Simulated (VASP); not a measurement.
# H14SO6 in VASP: single point with LDA

Aim: the single point of H14SO6 with LDA.

Everything below comes from runs of VASP 6.6.1. Logs are shortened: lines on timing, memory, paths and dates and some standing lists are left out, and cuts for length are marked.

**1. The cell of the first run**

The cell holds a disordered packing, 21 atoms: a = 6.214 Å, b = 6.214 Å, c = 6.214 Å, α = 90.00°, β = 90.00°, γ = 90.00°.

**2. Single point, LDA**

File INCAR:

```
SYSTEM = H14SO6
  PREC = Accurate
  ENCUT = 1000
  EDIFF = 1E-6
  ISMEAR = -1
  SIGMA = 0.05
  LREAL = Auto
  LASPH = .True.
  NELM = 120
  ALGO = Normal
  ISIF = 2
  LWAVE = .False.
  LCHARG = .True.
  GGA = CA
  LELF = .True.
  LVHAR = .True.
  NBANDS = 44
  GGA_COMPAT = .False.
```

File KPOINTS:

```
Automatic mesh
0
Gamma
  1 1 1
  0 0 0
```

File POSCAR:

```
H14SO6
1.0
    6.2144650000      0.0000000000      0.0000000000
    0.0000000000      6.2144650000      0.0000000000
    0.0000000000      0.0000000000      6.2144650000
O H S
6 14 1
Direct
    0.7242457718      0.8038503717      0.8766482714
    0.6360322248      0.6040423431      0.2101065820
    0.8795125566      0.6043641729      0.5497979311
    0.2687922452      0.7837038265      0.5158609792
    0.4074687041      0.0427550883      0.8126363251
    0.4677796077      0.4141466723      0.6080330326
    0.6954098221      0.6965362264      1.0326552648
    0.8466859175      0.9026038444      0.9005763167
    0.7280272719      0.6094169007      0.3427487322
    0.6211475968      0.4567730287      0.1740294619
    1.0412481203      0.6620521638      0.5335616179
    0.8215831934      0.6941868689      0.6732196577
    0.2768058071      0.8728345883      0.3844095992
    0.3200275486      0.8936087016      0.6290324268
    0.4188292958      0.1944817454      0.7614814791
    0.5467888225     -0.0309439348      0.8449158536
    0.6154994839      0.4626946970      0.5913783407
    0.3965103995      0.5518898248      0.5734363296
    0.3065267887      0.2467308127      0.3708283818
    0.2876192882      0.1772638514      0.0666348592
    0.1493129336      0.1978931412      0.2275819399
```

Potentials or basis: VASP PAW LDA potentials, release 64 (O_h, H_h, S).

Launch:

```console
$ cat potpaw_LDA.64/O_h/POTCAR potpaw_LDA.64/H_h/POTCAR potpaw_LDA.64/S/POTCAR > POTCAR
$ mpirun -np 1 vasp_gam > vasp.out
```

OUTCAR:

```text
SYSTEM = H14SO6
   PREC = Accurate
   ENCUT = 1000
   EDIFF = 1E-6
   ISMEAR = -1
   LREAL = Auto
   LASPH = .True.
   NELM = 120
   ISIF = 2
   GGA = CA

 ion  position               nearest neighbor table
   1  0.724  0.804  0.877-   8 0.99   7 1.19
   2  0.636  0.604  0.210-  10 0.95   9 1.00
   3  0.880  0.604  0.550-  12 1.01  11 1.07
   4  0.269  0.784  0.516-  13 0.99  14 1.03
   5  0.407  0.043  0.813-  15 1.00  16 1.00
   6  0.468  0.414  0.608-  17 0.97  18 0.99
   7  0.695  0.697  0.033-   1 1.19
   8  0.847  0.903  0.901-   1 0.99
   9  0.728  0.609  0.343-   2 1.00
  10  0.621  0.457  0.174-   2 0.95
  11  0.041  0.662  0.534-   3 1.07
  12  0.822  0.694  0.673-   3 1.01
  13  0.277  0.873  0.384-   4 0.99
  14  0.320  0.894  0.629-   4 1.03
  15  0.419  0.194  0.761-   5 1.00
  16  0.547  0.969  0.845-   5 1.00
  17  0.615  0.463  0.591-   6 0.97
  18  0.397  0.552  0.573-   6 0.99
  19  0.307  0.247  0.371-  21 1.36
  20  0.288  0.177  0.067-  21 1.32
  21  0.149  0.198  0.228-  20 1.32  19 1.36

  LATTYP: Found a simple cubic cell.
 ALAT       =     6.2144650000

  Lattice vectors:

 A1 = (   6.2144650000,   0.0000000000,   0.0000000000)
 A2 = (   0.0000000000,   6.2144650000,   0.0000000000)
 A3 = (   0.0000000000,   0.0000000000,   6.2144650000)

Analysis of symmetry for initial positions (statically):
=====================================================================
 Subroutine PRICEL returns:
 Original cell was already a primitive cell.

 Routine SETGRP: Setting up the symmetry group for a
 simple cubic supercell.

 Subroutine GETGRP returns: Found  1 space group operations
 (whereof  1 operations were pure point group operations)
 out of a pool of 48 trial point group operations.

The static configuration has the point symmetry C_1 .

Analysis of symmetry for dynamics (positions and initial velocities):
=====================================================================
 Subroutine PRICEL returns:
 Original cell was already a primitive cell.

 Routine SETGRP: Setting up the symmetry group for a
 simple cubic supercell.

 Subroutine GETGRP returns: Found  1 space group operations
 (whereof  1 operations were pure point group operations)
 out of a pool of 48 trial point group operations.

The dynamic configuration has the point symmetry C_1 .

 Subroutine INISYM returns: Found  1 space group operations
 (whereof  1 operations are pure point group operations),
 and found     1 'primitive' translations

----------------------------------------------------------------------------------------

                                     Primitive cell

  volume of cell :     240.0000

  direct lattice vectors                    reciprocal lattice vectors
     6.214465000  0.000000000  0.000000000     0.160914898  0.000000000  0.000000000
     0.000000000  6.214465000  0.000000000     0.000000000  0.160914898  0.000000000
     0.000000000  0.000000000  6.214465000     0.000000000  0.000000000  0.160914898

  length of vectors
     6.214465000  6.214465000  6.214465000     0.160914898  0.160914898  0.160914898

  position of ions in fractional coordinates (direct lattice)
     0.724245772  0.803850372  0.876648271
     0.636032225  0.604042343  0.210106582
     0.879512557  0.604364173  0.549797931
     0.268792245  0.783703827  0.515860979
     0.407468704  0.042755088  0.812636325
     0.467779608  0.414146672  0.608033033
[... 13 lines left out ...]
     0.287619288  0.177263851  0.066634859
     0.149312934  0.197893141  0.227581940

  ion indices of the primitive-cell ions
   primitive index   ion index
                 1           1
                 2           2
                 3           3
                 4           4
                 5           5
                 6           6
[... 13 lines left out ...]
                20          20
                21          21

----------------------------------------------------------------------------------------

 KPOINTS: Automatic mesh

Automatic generation of k-mesh.
 Grid dimensions read from file:
 generate k-points for:    1    1    1

 Generating k-lattice:

  Cartesian coordinates                     Fractional coordinates (reciprocal lattice)
     0.160914898  0.000000000  0.000000000     1.000000000  0.000000000  0.000000000
     0.000000000  0.160914898  0.000000000     0.000000000  1.000000000  0.000000000
     0.000000000  0.000000000  0.160914898     0.000000000  0.000000000  1.000000000

  Length of vectors
     0.160914898  0.160914898  0.160914898

  Shift w.r.t. Gamma in fractional coordinates (k-lattice)
     0.000000000  0.000000000  0.000000000

 Subroutine IBZKPT returns following result:
 ===========================================

 Found      1 irreducible k-points:

 Following reciprocal coordinates:
            Coordinates               Weight
  0.000000  0.000000  0.000000      1.000000
   k-points           NKPTS =      1   k-points in BZ     NKDIM =      1   number of bands    NBANDS=     44
   number of dos      NEDOS =    301   number of ions     NIONS =     21
   total plane-waves  NPLWV = 262144
   dimension x,y,z NGX =    64 NGY =   64 NGZ =   64
   dimension x,y,z NGXF=   128 NGYF=  128 NGZF=  128
   ions per type =               6  14   1
   NGX,Y,Z   is equivalent  to a cutoff of  17.12, 17.12, 17.12 a.u.
   NGXF,Y,Z  is equivalent  to a cutoff of  34.24, 34.24, 34.24 a.u.
 SYSTEM =  H14SO6
   PREC   = accura    normal or accurate (medium, high low for compatibility)
   ISTART =      0    job   : 0-new  1-cont  2-samecut
   ICHARG =      2    charge: 1-file 2-atom 10-const
   ISPIN  =      1    spin polarized calculation?
   LNONCOLLINEAR =      F non collinear calculations
   LSORBIT =      F    spin-orbit coupling
   LASPH  =      T    aspherical Exc in radial PAW
   ENCUT  = 1000.0 eV  73.50 Ry    8.57 a.u.  16.02 16.02 16.02*2*pi/ulx,y,z
   NELM   =    120;   NELMIN=  2; NELMDL= -5     # of ELM steps
   EDIFF  = 0.1E-05   stopping-criterion for ELM
   LREAL  =      T    real-space projection
   EDIFFG = 0.1E-04   stopping-criterion for IOM
   NSW    =      0    number of steps for IOM
   IBRION =     -1    ionic relax: 0-MD 1-quasi-New 2-CG
   NFREE  =      0    steps in history (QN), initial steepest desc. (CG)
   ISIF   =      2    stress and relaxation
   ISYM   =      2    0-nonsym 1-usesym 2-fastsym
   POTIM  = 0.5000    time-step for ionic-motion
   TEBEG  =    0.0;   TEEND  =   0.0 temperature during run
   PSTRESS=    0.0 pullay stress
   NELECT =      56.0000    total number of electrons
   NUPDOWN=      -1.0000    fix difference up-down
   EMIN   =  10.00;   EMAX   =-10.00  energy-range for DOS
   EFERMI =   0.00;   METHOD = LEGACY
   ISMEAR =    -1;   SIGMA  =   0.05  broadening in eV -4-tet -1-fermi 0-gaus
   EFERMI_NEDOS =   21; number of points for ismear=-14 and -15
   IALGO  =     38    algorithm
   IMIX   =      4    mixing-type and parameters
     AMIX     =   0.40;   BMIX     =  1.00
     AMIX_MAG =   1.60;   BMIX_MAG =  1.00
  volume/ion in A,a.u.               =      11.43        77.12
  Fermi-wavevector in a.u.,A,eV,Ry     =   1.007861  1.904580 13.820564  1.015783
  Thomas-Fermi vector in A             =   2.140692
   LORBIT       =      0    0 simple, 1 ext, 2 COOP (PROOUT), +10 PAW based schemes
   GGA     = CA    functional components
   LHFCALC =     F    Hartree Fock is set to
   AEXX    =    0.0000 exact exchange contribution
   IVDW    =     0    specifies the selected vdW correction
   LEPSILON=     F    determine dielectric tensor
   LRPA    =     F    only Hartree local field effects (RPA)
 non-spin polarized calculation
  energy-cutoff  :     1000.00
  volume of cell :      240.00
 maximum number of plane-waves:      8539
   NGX = 33   NGY = 33   NGZ = 33

 number of electron      56.0000001 magnetization

 Free energy of the ion-electron system (eV)
  ---------------------------------------------------
  ext. energy  EPLUGINS =         0.00000000
  ---------------------------------------------------
  free energy    TOTEN  =      -105.52668467 eV

  energy without entropy =     -105.52668467  energy(sigma->0) =     -105.52668467

 E-fermi :  -1.4440     XC(G=0):  -6.9767

 val. band max:       -2.7132588792   @ k =   0.0000   0.0000   0.0000
 cond. band min:       1.0886911189   @ k =   0.0000   0.0000   0.0000
 fundamental gap:      3.8019499980
 Fermi energy:        -1.4439719046

 k-point     1 :       0.0000    0.0000    0.0000
  band No.  band energies     occupation
      1     -22.8929      2.00000
      2     -21.9958      2.00000
      3     -21.4357      2.00000
      4     -21.2762      2.00000
      5     -20.8471      2.00000
      6     -20.2979      2.00000
[... 32 lines left out ...]
     39       6.9280      0.00000
     40       7.1751      0.00000
 [bands above 40 left out]

------------------------ aborting loop because EDIFF is reached ----------------------------------------

  FORCE on cell =-STRESS in cart. coord.  units (eV):
  Direction    XX          YY          ZZ          XY          YZ          ZX
  --------------------------------------------------------------------------------------
  -------------------------------------------------------------------------------------
  Total        0.4539641      0.2127169      0.8218195     -2.3253431      1.2005102     -0.3571052
  in kB        3.0305461      1.4200423      5.4862525    -15.5233837      8.0142924     -2.3839408
  external PRESSURE =       3.3122803 kB  Pullay stress =       0.0000000 kB

 VOLUME and BASIS-vectors are now :
 -----------------------------------------------------------------------------
  energy-cutoff  :     1000.00
  volume of cell :      240.00
      direct lattice vectors                 reciprocal lattice vectors
     6.214465000  0.000000000  0.000000000     0.160914898  0.000000000  0.000000000
     0.000000000  6.214465000  0.000000000     0.000000000  0.160914898  0.000000000
     0.000000000  0.000000000  6.214465000     0.000000000  0.000000000  0.160914898

 POSITION                                       TOTAL-FORCE (eV/Angst)
 -----------------------------------------------------------------------------------
      4.50080      4.99550      5.44790         0.591880     -0.094794      0.968455
      3.95260      3.75380      1.30570        -0.393931      1.057434     -0.835975
      5.46570      3.75580      3.41670         1.288223      0.500021     -0.480193
      1.67040      4.87030      3.20580         0.095677      0.101978      0.153106
      2.53220      0.26570      5.05010        -1.325910      0.499031     -0.145988
      2.90700      2.57370      3.77860        -0.129528     -0.352779      0.070802
[... 13 lines left out ...]
      1.78740      1.10160      0.41410         0.595639     -0.374888     -0.900085
      0.92790      1.22980      1.41430        -0.726561      0.029305      0.740193
 -----------------------------------------------------------------------------------
    total drift:                               -0.000743     -0.008851     -0.011223

  FREE ENERGIE OF THE ION-ELECTRON SYSTEM (eV)
  ---------------------------------------------------
  free  energy   TOTEN  =      -105.5266846681 eV

  energy  without entropy=     -105.5266846681  energy(sigma->0) =     -105.52668467
```

Wall time 92 s (1 thread of Intel Xeon Platinum 8375C at 2.90GHz (Ice Lake), shared host); peak memory 0.41 GiB.

What came out:

| Item | Value |
| --- | --- |
| Free energy | -105.5267 eV |
| Pressure | 0.3 GPa |
| Largest force | 1.622 eV/Å |

Forces in eV/Å, atoms in the order of the input:
```
O    0.592 -0.095  0.968
O   -0.394  1.057 -0.836
O    1.288  0.500 -0.480
O    0.096  0.102  0.153
O   -1.326  0.499 -0.146
O   -0.130 -0.353  0.071
H    0.264  1.183 -0.605
H   -0.340 -0.553  0.247
H    1.139  0.309  0.794
H   -0.311 -1.515 -0.216
H   -1.575 -0.386 -0.034
H   -0.147 -0.176  0.119
H   -0.299 -0.210 -0.277
H   -0.111 -0.114  0.468
H    0.493 -0.024 -0.375
H    0.565 -0.342  0.036
H    1.132 -0.403  0.171
H   -0.912  0.556 -0.182
H    0.107  0.309  0.284
H    0.596 -0.375 -0.900
S   -0.727  0.029  0.740
```

Caveat: the k points lie up to 1.01 Å⁻¹ apart, too coarse for converged energies, forces and pressures; the atoms stand as in a frame of molecular dynamics.
